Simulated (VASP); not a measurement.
Input of a VASP 6.6.1 run:

POSCAR

```
Co
1.0
    3.9592636956      0.0000000000      0.0000000000
   -1.9796318478      3.4288229407      0.0000000000
    0.0000000000      0.0000000000      2.4276056555
Co
3
Direct
    0.0000000000      0.0000000000      0.0000000000
    0.3333333333      0.6666666667      0.5000000000
    0.6666666667      0.3333333333      0.5000000000
```

INCAR.step1

```
SYSTEM = Co
PREC = Accurate
ENCUT = 520
ISMEAR = -1
SIGMA = 0.1
LREAL = .False.
LASPH = .True.
NELM = 60
NBANDS = 20
GGA = PE
ALGO = Normal
EDIFF = 1E-4
LWAVE = .True.
LCHARG = .False.
```

The input INCAR.step2:

```
SYSTEM = Co
PREC = Accurate
ENCUT = 520
EDIFF = 1E-6
ISMEAR = -1
SIGMA = 0.1
LREAL = .False.
LASPH = .True.
NELM = 60
ALGO = Normal
ISIF = 2
LWAVE = .False.
LCHARG = .False.
METAGGA = R2SCAN
LMIXTAU = .True.
NBANDS = 20
ISTART = 1
```

File KPOINTS:

```
regular mesh
0
Gamma
  11 11 15
  0 0 0
```

Potentials or basis: VASP PAW PBE potentials, release 64 (Co).

Launch:

```bash
$ cat potpaw_PBE.64/Co/POTCAR > POTCAR
$ cp INCAR.step1 INCAR
$ mpirun -np 1 vasp_std > vasp.out
$ cp INCAR.step2 INCAR
$ mpirun -np 1 vasp_std > vasp.out
```

Q: Predict the pressure.

A: -16.8 GPa.

Stress tensor (GPa, compression positive):
```
-17.27   0.00   0.00
  0.00 -17.27   0.00
  0.00   0.00 -15.96
```

Caveat: the PAW data sets were made with another functional, which shifts forces and pressure a little; the run has no spin polarisation. Spin polarisation is off, so any magnetic state and its effect on volume and gap are missing.

The r2SCAN single point behind this (3 atoms in its input) needed 4.8 min of wall time on one MPI rank of Intel Xeon Platinum 8488C (Sapphire Rapids). The host was shared with other jobs, which can slow a run.
